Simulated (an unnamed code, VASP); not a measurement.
## Two plane-wave programs on Al3Au

File POSCAR:

```
Al3Au
1.0
    4.9658791208     -0.0000001711     -0.0000002094
    1.6617515698      4.6795872855     -0.0000002094
   -3.3138152245     -2.3397934719      2.8642539359
Al Au
3 1
Direct
    0.7500000000      0.2500000000      0.5000000000
    0.2500000000      0.7500000000      0.5000000000
    0.5000000000      0.5000000000      0.0000000000
    0.0000000000      0.0000000000      0.0000000000
```

The input INCAR.step1:

```
SYSTEM = Al3Au
PREC = Accurate ; ENCUT = 550
ISMEAR = 1 ; SIGMA = 0.1
LREAL = .False. ; LASPH = .True.
NELM = 120 ; NBANDS = 18
GGA = PE ; ALGO = Normal
EDIFF = 1E-5 ; LWAVE = .True.
LCHARG = .False. ; GGA_COMPAT = .False.
```

File INCAR.step2:

```
SYSTEM = Al3Au
PREC = Accurate ; ENCUT = 550
EDIFF = 1E-6 ; ISMEAR = 1
SIGMA = 0.1 ; LREAL = .False.
LASPH = .True. ; NELM = 120
ALGO = Normal ; ISIF = 2
LWAVE = .False. ; LCHARG = .False.
METAGGA = R2SCAN ; LMIXTAU = .True.
NBANDS = 18 ; ISTART = 1
GGA_COMPAT = .False.
```

File KPOINTS:

```
Automatic mesh
0
Gamma
  3 3 3
  0 0 0
```

Input for the unnamed code:

```yaml
crystal:
  lattice:
    a: 4.965879
    b: 4.965879
    c: 4.965879
    alpha: 131.86032
    beta: 131.86032
    gamma: 70.44972
  atoms:
    - { symbol: Al, position: [0.75, 0.25, 0.5] }
    - { symbol: Al, position: [0.25, 0.75, 0.5] }
    - { symbol: Al, position: [0.5, 0.5, 0.0] }
    - { symbol: Au, position: [0.0, 0.0, 0.0] }
basis:
  ecutwfc: 650.0
kpoints:
  mp_grid:
    grid: [3, 3, 3]
hamiltonian:
  xc: r2scan
  pseudopotentials:
    kind: paw
scf:
  occupations:
    method: methfessel_paxton
output:
  forces: true
  stress: true
```

Alike in both runs: task single point; functional r2SCAN; k mesh 3 × 3 × 3; no spin polarisation.

|  | VASP | unnamed code |
| --- | --- | --- |
| version | VASP 6.6.1 | unnamed code |
| potentials or method | VASP PAW PBE potentials, release 64 (Al, Au), cutoff 550 eV | plane waves, PAW |
| occupations | methfessel-paxton of order 1, width 0.1 eV | methfessel-paxton of order 1 |
| valence electrons in the cell | 20 | 28 |

The unnamed code gave:

- pressure (GPa): -3.3
- traceless stress, the component that is largest in VASP (GPa): -4.10

Problem. Estimate VASP's values.

Solution. Pressure (GPa): -3.6; traceless stress, the component that is largest in VASP (GPa): -4.10.

VASP's potentials were made for PBE, not for r2SCAN. VASP's potentials hold 20 valence electrons a cell and the unnamed code's 28, so a difference there can come from the potentials and not from the codes.

The k mesh is coarse, so the values compare programs but aren't converged. Spin-orbit coupling is off throughout.
